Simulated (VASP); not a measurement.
# CoO (I4/mmm) in VASP: further runs

Runs on CoO. Level: PBE+U. Tasks: single point.

Program: VASP 6.6.1. These are calculated values, not measurements. Logs are shortened: lines on timing, memory, paths and dates and some standing lists are left out, and cuts for length are marked.

### Step 1. The cell of the first run

The structure is tetragonal, space group I4/mmm (No. 139). Conventional cell: a = 2.868 Å, b = 2.868 Å, c = 4.008 Å, α = 90.00°, β = 90.00°, γ = 90.00°. Within 2.7 Å of Co (site symmetry 4/mmm) lie 6 O at 2.00 to 2.03 Å. Within 2.7 Å of O (site symmetry 4/mmm) lie 6 Co at 2.00 to 2.03 Å.

### Step 2. Single point, PBE+U

INCAR

```
SYSTEM = CoO
PREC = Accurate
ENCUT = 700
EDIFF = 1E-6
ISMEAR = 0
SIGMA = 0.02
LREAL = .False.
LASPH = .True.
NELM = 200
ALGO = Normal
ISIF = 2
LWAVE = .False.
LCHARG = .False.
LMAXMIX = 4
LDAU = .True.
LDAUTYPE = 2
LDAUL = 2 -1
LDAUU = 3.32 0
LDAUJ = 0 0
LDAUPRINT = 1
GGA = PE
NBANDS = 18
GGA_COMPAT = .False.
```

KPOINTS

```
Automatic mesh
0
Gamma
  12 12 12
  0 0 0
```

POSCAR

```
CoO
1.0
   -1.4340607057      1.4340607057      2.0039284158
    1.4340607057     -1.4340607057      2.0039284158
    1.4340607057      1.4340607057     -2.0039284158
Co O
1 1
Direct
    0.0000000000      0.0000000000      0.0000000000
    0.5000000000      0.5000000000      0.0000000000
```

Potentials or basis: VASP PAW PBE potentials, release 64 (Co_sv, O).

Run with:

```bash
cat potpaw_PBE.64/Co_sv/POTCAR potpaw_PBE.64/O/POTCAR > POTCAR
mpirun -np 1 vasp_std > vasp.out
```

OUTCAR:

```text
SYSTEM = CoO
   PREC = Accurate
   ENCUT = 700
   EDIFF = 1E-6
   ISMEAR = 0
   LREAL = .False.
   LASPH = .True.
   NELM = 200
   ISIF = 2
   GGA = PE

 ion  position               nearest neighbor table
   1  0.000  0.000  0.000-   2 2.00   2 2.00   2 2.03   2 2.03   2 2.03   2 2.03
   2  0.500  0.500  0.000-   1 2.00   1 2.00   1 2.03   1 2.03   1 2.03   1 2.03

  LATTYP: Found a body centered tetragonal cell.
 ALAT       =     2.8681214114
 C/A-ratio  =     1.3973804650

  Lattice vectors:

 A1 = (  -1.4340607057,   1.4340607057,   2.0039284158)
 A2 = (   1.4340607057,  -1.4340607057,   2.0039284158)
 A3 = (   1.4340607057,   1.4340607057,  -2.0039284158)

Analysis of symmetry for initial positions (statically):
=====================================================================
 Subroutine PRICEL returns:
 Original cell was already a primitive cell.

 Routine SETGRP: Setting up the symmetry group for a
 body centered tetragonal supercell.

 Subroutine GETGRP returns: Found 16 space group operations
 (whereof 16 operations were pure point group operations)
 out of a pool of 16 trial point group operations.

The static configuration has the point symmetry D_4h.

Analysis of symmetry for dynamics (positions and initial velocities):
=====================================================================
 Subroutine PRICEL returns:
 Original cell was already a primitive cell.

 Routine SETGRP: Setting up the symmetry group for a
 body centered tetragonal supercell.

 Subroutine GETGRP returns: Found 16 space group operations
 (whereof 16 operations were pure point group operations)
 out of a pool of 16 trial point group operations.

The dynamic configuration has the point symmetry D_4h.

 Subroutine INISYM returns: Found 16 space group operations
 (whereof 16 operations are pure point group operations),
 and found     1 'primitive' translations

----------------------------------------------------------------------------------------

                                     Primitive cell

  volume of cell :      16.4846

  direct lattice vectors                    reciprocal lattice vectors
    -1.434060706  1.434060706  2.003928416     0.000000000  0.348660275  0.249509911
     1.434060706 -1.434060706  2.003928416     0.348660275  0.000000000  0.249509911
     1.434060706  1.434060706 -2.003928416     0.348660275  0.348660275  0.000000000

  length of vectors
     2.851103174  2.851103174  2.851103174     0.428741394  0.428741394  0.493080090

  position of ions in fractional coordinates (direct lattice)
     0.000000000  0.000000000  0.000000000
     0.500000000  0.500000000  0.000000000

  ion indices of the primitive-cell ions
   primitive index   ion index
                 1           1
                 2           2

----------------------------------------------------------------------------------------

 KPOINTS: Automatic mesh

Automatic generation of k-mesh.
 Grid dimensions read from file:
 generate k-points for:   12   12   12

 Generating k-lattice:

  Cartesian coordinates                     Fractional coordinates (reciprocal lattice)
     0.000000000  0.029055023  0.020792493     0.083333333  0.000000000  0.000000000
     0.029055023  0.000000000  0.020792493     0.000000000  0.083333333  0.000000000
     0.029055023  0.029055023  0.000000000     0.000000000  0.000000000  0.083333333

  Length of vectors
     0.035728449  0.035728449  0.041090007

  Shift w.r.t. Gamma in fractional coordinates (k-lattice)
     0.000000000  0.000000000  0.000000000

 Subroutine IBZKPT returns following result:
 ===========================================
[... 36 lines left out ...]
   NGX,Y,Z   is equivalent  to a cutoff of  16.33, 16.33, 16.33 a.u.
   NGXF,Y,Z  is equivalent  to a cutoff of  32.65, 32.65, 32.65 a.u.
 SYSTEM =  CoO
   PREC   = accura    normal or accurate (medium, high low for compatibility)
   ISTART =      0    job   : 0-new  1-cont  2-samecut
   ICHARG =      2    charge: 1-file 2-atom 10-const
   ISPIN  =      1    spin polarized calculation?
   LNONCOLLINEAR =      F non collinear calculations
   LSORBIT =      F    spin-orbit coupling
   LASPH  =      T    aspherical Exc in radial PAW
   ENCUT  =  700.0 eV  51.45 Ry    7.17 a.u.   6.15  6.15  6.15*2*pi/ulx,y,z
   NELM   =    200;   NELMIN=  2; NELMDL= -5     # of ELM steps
   EDIFF  = 0.1E-05   stopping-criterion for ELM
   LREAL  =      F    real-space projection
   EDIFFG = 0.1E-04   stopping-criterion for IOM
   NSW    =      0    number of steps for IOM
   IBRION =     -1    ionic relax: 0-MD 1-quasi-New 2-CG
   NFREE  =      0    steps in history (QN), initial steepest desc. (CG)
   ISIF   =      2    stress and relaxation
   ISYM   =      2    0-nonsym 1-usesym 2-fastsym
   POTIM  = 0.5000    time-step for ionic-motion
   TEBEG  =    0.0;   TEEND  =   0.0 temperature during run
   PSTRESS=    0.0 pullay stress
   NELECT =      23.0000    total number of electrons
   NUPDOWN=      -1.0000    fix difference up-down
   EMIN   =  10.00;   EMAX   =-10.00  energy-range for DOS
   EFERMI =   0.00;   METHOD = LEGACY
   ISMEAR =     0;   SIGMA  =   0.02  broadening in eV -4-tet -1-fermi 0-gaus
   EFERMI_NEDOS =   21; number of points for ismear=-14 and -15
   IALGO  =     38    algorithm
   IMIX   =      4    mixing-type and parameters
     AMIX     =   0.40;   BMIX     =  1.00
     AMIX_MAG =   1.60;   BMIX_MAG =  1.00
  volume/ion in A,a.u.               =       8.24        55.62
  Fermi-wavevector in a.u.,A,eV,Ry     =   1.829328  3.456930 45.531115  3.346443
  Thomas-Fermi vector in A             =   2.884030
   LORBIT       =      0    0 simple, 1 ext, 2 COOP (PROOUT), +10 PAW based schemes
 LDA+U is selected, type is set to LDAUTYPE =  2
   angular momentum for each species LDAUL =     2   -1
   U (eV)           for each species LDAUU =   3.3  0.0
   J (eV)           for each species LDAUJ =   0.0  0.0
   GGA     = PE    functional components
   LHFCALC =     F    Hartree Fock is set to
   AEXX    =    0.0000 exact exchange contribution
   IVDW    =     0    specifies the selected vdW correction
   LEPSILON=     F    determine dielectric tensor
   LRPA    =     F    only Hartree local field effects (RPA)
 non-spin polarized calculation
 Gauss-broadening in eV      SIGMA  =   0.02
  energy-cutoff  :      700.00
  volume of cell :       16.48
 maximum number of plane-waves:       709
 NGX is ok and might be reduce to    28
   NGX = 13   NGY = 13   NGZ = 13

atom =   1  type =  1  l = 2

 onsite density matrix

spin component  1

  0.3838 -0.0000  0.0000 -0.0000 -0.0000
 -0.0000  0.9086  0.0000 -0.0000  0.0000
  0.0000  0.0000  0.3500  0.0000  0.0000
 -0.0000 -0.0000  0.0000  0.9086 -0.0000
 -0.0000  0.0000  0.0000 -0.0000  0.9076

spin component  2

  0.3838 -0.0000  0.0000 -0.0000 -0.0000
 -0.0000  0.9086  0.0000 -0.0000  0.0000
  0.0000  0.0000  0.3500  0.0000  0.0000
 -0.0000 -0.0000  0.0000  0.9086 -0.0000
 -0.0000  0.0000  0.0000 -0.0000  0.9076

 occupancies and eigenvectors

  o =  0.3500  v =  0.0000  0.0000 -1.0000 -0.0000  0.0000  0.0000  0.0000  0.0000  0.0000  0.0000      0.0000  0.0000  0.0000  0.0000  0.0000  0.0000  0.0000  0.0000  0.0000  0.0000
  o =  0.3500  v =  0.0000  0.0000  0.0000  0.0000  0.0000  0.0000  0.0000 -1.0000 -0.0000  0.0000      0.0000  0.0000  0.0000  0.0000  0.0000  0.0000  0.0000  0.0000  0.0000  0.0000
  o =  0.3838  v =  1.0000  0.0000  0.0000  0.0000  0.0000  0.0000  0.0000  0.0000  0.0000  0.0000      0.0000  0.0000  0.0000  0.0000  0.0000  0.0000  0.0000  0.0000  0.0000  0.0000
  o =  0.3838  v =  0.0000  0.0000  0.0000  0.0000  0.0000  1.0000  0.0000  0.0000  0.0000  0.0000      0.0000  0.0000  0.0000  0.0000  0.0000  0.0000  0.0000  0.0000  0.0000  0.0000
  o =  0.9076  v =  0.0000  0.0000 -0.0000  0.0000 -1.0000  0.0000  0.0000  0.0000  0.0000  0.0000      0.0000  0.0000  0.0000  0.0000  0.0000  0.0000  0.0000  0.0000  0.0000  0.0000
  o =  0.9076  v =  0.0000  0.0000  0.0000  0.0000  0.0000  0.0000  0.0000 -0.0000  0.0000 -1.0000      0.0000  0.0000  0.0000  0.0000  0.0000  0.0000  0.0000  0.0000  0.0000  0.0000
  o =  0.9086  v =  0.0000  0.0000  0.0000  0.0000  0.0000  0.0000 -0.2951  0.0000 -0.9555 -0.0000      0.0000  0.0000  0.0000  0.0000  0.0000  0.0000  0.0000  0.0000  0.0000  0.0000
  o =  0.9086  v =  0.0000 -0.2951  0.0000 -0.9555 -0.0000  0.0000  0.0000  0.0000  0.0000  0.0000      0.0000  0.0000  0.0000  0.0000  0.0000  0.0000  0.0000  0.0000  0.0000  0.0000
  o =  0.9086  v =  0.0000 -0.9555 -0.0000  0.2951 -0.0000  0.0000  0.0000  0.0000  0.0000  0.0000      0.0000  0.0000  0.0000  0.0000  0.0000  0.0000  0.0000  0.0000  0.0000  0.0000
  o =  0.9086  v =  0.0000  0.0000  0.0000  0.0000  0.0000  0.0000 -0.9555 -0.0000  0.2951 -0.0000      0.0000  0.0000  0.0000  0.0000  0.0000  0.0000  0.0000  0.0000  0.0000  0.0000

 number of electron      23.0000007 magnetization

 Free energy of the ion-electron system (eV)
  ---------------------------------------------------
  ext. energy  EPLUGINS =         0.00000000
  ---------------------------------------------------
  free energy    TOTEN  =       -10.26450724 eV

  energy without entropy =      -10.26405661  energy(sigma->0) =      -10.26428192

 E-fermi :  11.6666     XC(G=0): -13.6324

 val. band max:       11.6612665530   @ k =   0.2500   0.1667   0.0833
 cond. band min:      11.6722164022   @ k =  -0.2500  -0.3333   0.0833
 fundamental gap:      0.0109498492
 Fermi energy:        11.6665536797

 k-point     1 :       0.0000    0.0000    0.0000
  band No.  band energies     occupation
      1     -83.4627      2.00000
      2     -46.8260      2.00000
      3     -46.7288      2.00000
      4     -46.7288      2.00000
      5     -10.4680      2.00000
      6       7.3579      2.00000
[... 481 lines left out ...]
      5      -9.0732      2.00000
      6       2.8246      2.00000
[... 10 lines left out ...]
     17      27.7070      0.00000
     18      32.3621      0.00000

 [... further k-points ...]

------------------------ aborting loop because EDIFF is reached ----------------------------------------

  FORCE on cell =-STRESS in cart. coord.  units (eV):
  Direction    XX          YY          ZZ          XY          YZ          ZX
  --------------------------------------------------------------------------------------
  -------------------------------------------------------------------------------------
  Total        1.1183532      1.1183532      1.2098129      0.0000000      0.0000000     -0.0000000
  in kB      108.6956870    108.6956870    117.5848940      0.0000000      0.0000000     -0.0000000
  external PRESSURE =     111.6587560 kB  Pullay stress =       0.0000000 kB

 VOLUME and BASIS-vectors are now :
 -----------------------------------------------------------------------------
  energy-cutoff  :      700.00
  volume of cell :       16.48
      direct lattice vectors                 reciprocal lattice vectors
    -1.434060706  1.434060706  2.003928416     0.000000000  0.348660275  0.249509911
     1.434060706 -1.434060706  2.003928416     0.348660275  0.000000000  0.249509911
     1.434060706  1.434060706 -2.003928416     0.348660275  0.348660275  0.000000000

 POSITION                                       TOTAL-FORCE (eV/Angst)
 -----------------------------------------------------------------------------------
      0.00000      0.00000      0.00000         0.000000     -0.000000      0.000000
      0.00000      0.00000      2.00393        -0.000000      0.000000     -0.000000
 -----------------------------------------------------------------------------------
    total drift:                                0.000000     -0.000000     -0.000000

  FREE ENERGIE OF THE ION-ELECTRON SYSTEM (eV)
  ---------------------------------------------------
  free  energy   TOTEN  =       -10.2645072410 eV

  energy  without entropy=      -10.2640566067  energy(sigma->0) =      -10.26428192
```

Wall time 81 s (1 thread of Intel Xeon Platinum 8259CL at 2.50GHz (Skylake/Cascade Lake), shared host); peak memory 0.21 GiB.

Results:

| Item | Value |
| --- | --- |
| Free energy | -10.2645 eV |
| Pressure | 11.2 GPa |
| Band gap on the k mesh | zero (an odd number of electrons rules out a gap without spin polarisation) |

Stress tensor (GPa, compression positive):
```
10.87  0.00  0.00
 0.00 10.87  0.00
 0.00  0.00 11.76
```

Eigenvalues of the final occupation matrices:
```
    site  spin  trace               eigenvalues
site 1 d     1   3.46  0.35 0.38 0.91 0.91 0.91
site 1 d     2   3.46  0.35 0.38 0.91 0.91 0.91
```

Caveat: the cell stands under pressure; an odd number of electrons without spin polarisation forces a metal; a magnetic or distorted state may lie lower; the run has no spin polarisation; U without spin polarisation on a metal has little footing.

### Step 3. Single point, PBE+U

This run uses another cell than the first one, of 7.67 Å³/atom.

INCAR

```
ALGO = Normal ; EDIFF = 1E-6
ENCUT = 700 ; GGA = PE
GGA_COMPAT = F ; ISIF = 2
ISMEAR = 0 ; LASPH = T
LCHARG = F ; LDAU = T
LDAUJ = 0 0 ; LDAUL = 2 -1
LDAUPRINT = 1 ; LDAUTYPE = 2
LDAUU = 3.32 0 ; LMAXMIX = 4
LREAL = F ; LWAVE = F
NBANDS = 18 ; NELM = 200
PREC = Accurate ; SIGMA = 0.02
```

KPOINTS

```
k-points
0
Gamma
  12 12 12
```

POSCAR

```
CoO
1.0
   -1.3999033342      1.3999033342      1.9561975721
    1.3999033342     -1.3999033342      1.9561975721
    1.3999033342      1.3999033342     -1.9561975721
Co O
1 1
Direct
    0.0000000000      0.0000000000      0.0000000000
    0.5000000000      0.5000000000      0.0000000000
```

Potentials or basis: VASP PAW PBE potentials, release 64 (Co_sv, O).

Run with:

```bash
cat potpaw_PBE.64/Co_sv/POTCAR potpaw_PBE.64/O/POTCAR > POTCAR
mpirun -np 1 vasp_std > vasp.out
```

Run time: 34 s. Hardware: 1 thread of Intel Xeon Platinum 8259CL at 2.50GHz (Skylake/Cascade Lake), shared host; peak memory 0.19 GiB.

The run converged, but its numbers aren't listed here, since they failed a check.

Caveat: the cell stands under pressure; an odd number of electrons without spin polarisation forces a metal; a magnetic or distorted state may lie lower; the run has no spin polarisation; U without spin polarisation on a metal has little footing.

[end of part 1 of 2]
